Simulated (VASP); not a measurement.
Runs of VASP 6.6.1 on Ti. The structure is that of space group Fm-3m (No. 225), or close to it. The cells are those of the table. This isn't the form of Ti at room conditions, which is hcp.

```csv
fixed moment (μB),cell,pressure (GPa),moment (μB)
0.875,"a = 2.771 Å, angles 60.0°, 1 atom",(c),0.88
0.125,"a = 2.990 Å, angles 60.0°, 1 atom",-15.0,0.12
0.25,"a = 2.829 Å, angles 60.0°, 1 atom",(a),0.25
0.625,"a = 2.990 Å, angles 60.0°, 1 atom",-14.2,0.62
0.5,"a = 2.829 Å, angles 60.0°, 1 atom",(b),0.50
0.875,"a = 2.990 Å, angles 60.0°, 1 atom",-13.3,0.88
0.625,"a = 2.771 Å, angles 60.0°, 1 atom",10.0,0.62
0.375,"a = 2.771 Å, angles 60.0°, 1 atom",8.9,0.38
```

Alike in all rows: task single point; level LDA; potentials or basis VASP PAW LDA potentials, release 64 (Ti_sv); spin collinear; k mesh 22 × 22 × 22; cutoff (eV) 520; smearing gaussian 0.15 eV.

Q: Fill in the values left out.

A: (a) 0.1; (b) 0.9; (c) 11.7.

Caveats: the total moment is fixed, so each spin has its own Fermi level and the state may be an excited one; the cell stands under pressure (at least some runs); the cell stands under tension (at least some runs).

Time and hardware: 8 timed runs behind this (LDA single point) took 51 to 80 s of wall time each (median 70 s), on one MPI rank of Intel Xeon 6975P-C (Granite Rapids). Launch command: `mpirun -np 1 vasp_std > vasp.out`. The hosts were shared with other jobs.
